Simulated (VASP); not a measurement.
Set up this calculation in VASP 6.6.1, as the native input.

- Task: relaxation of the atoms
- Functional: PBE
- Potentials or basis: VASP PAW PBE potentials, release 64 (Ti_sv)
- Cutoff: 520 eV
- k mesh: 13 × 13 × 1
- Occupations: gaussian, width 0.1 eV
- Spin: no spin polarisation
- Dipole correction: yes
- Further INCAR settings: ALGO = Normal; EDIFF = 1e-06; IBRION = 2; EDIFFG = -0.02; NSW = 80

The structure of Ti lies in POSCAR:

```
Ti
1.0
    2.8193504887      0.0000000000      0.0000000000
   -0.9397834962      2.6581091321      0.0000000000
    0.0000000000      0.0000000000     24.2079601378
Ti
5
Direct
    0.5000000000      0.5000000000      0.3098154474
    0.0000000000      0.0000000000      0.4049077237
    0.5000000000      0.5000000000      0.5000000000
    0.0000000000      0.0000000000      0.5950922763
    0.5000000000      0.5000000000      0.6901845526
```

These files were run (other wordings do the same):

INCAR

```
SYSTEM = Ti
PREC = Accurate
ENCUT = 520
EDIFF = 1E-6
ISMEAR = 0
SIGMA = 0.1
LREAL = .False.
LASPH = .True.
NELM = 80
ALGO = Normal
ISIF = 2
LWAVE = .False.
LCHARG = .False.
LDIPOL = .True.
IDIPOL = 3
DIPOL = 0.5 0.5 0.500
GGA = PE
IBRION = 2
NSW = 80
EDIFFG = -0.02
KPAR = 4
```

KPOINTS

```
Automatic mesh
0
Gamma
  13 13 1
  0 0 0
```

Potentials or basis: VASP PAW PBE potentials, release 64 (Ti_sv).

Run with:

```bash
$ cat potpaw_PBE.64/Ti_sv/POTCAR > POTCAR
$ mpirun -np 4 vasp_std > vasp.out
```

It gave:

```json
{"Energy gained by relaxing": "17.0 meV/atom", "Ionic steps": "10", "Largest force after relaxing": "0.017 eV/Å", "Band gap on the k mesh": "zero (bands 30 and 31 overlap by 0.68 eV)"}
```

It took 13 min on 4 MPI ranks on Intel(R) Xeon(R) Platinum 8259CL CPU @ 2.50GHz (Skylake/Cascade Lake) (shared host), peak memory 0.46 GiB a rank.
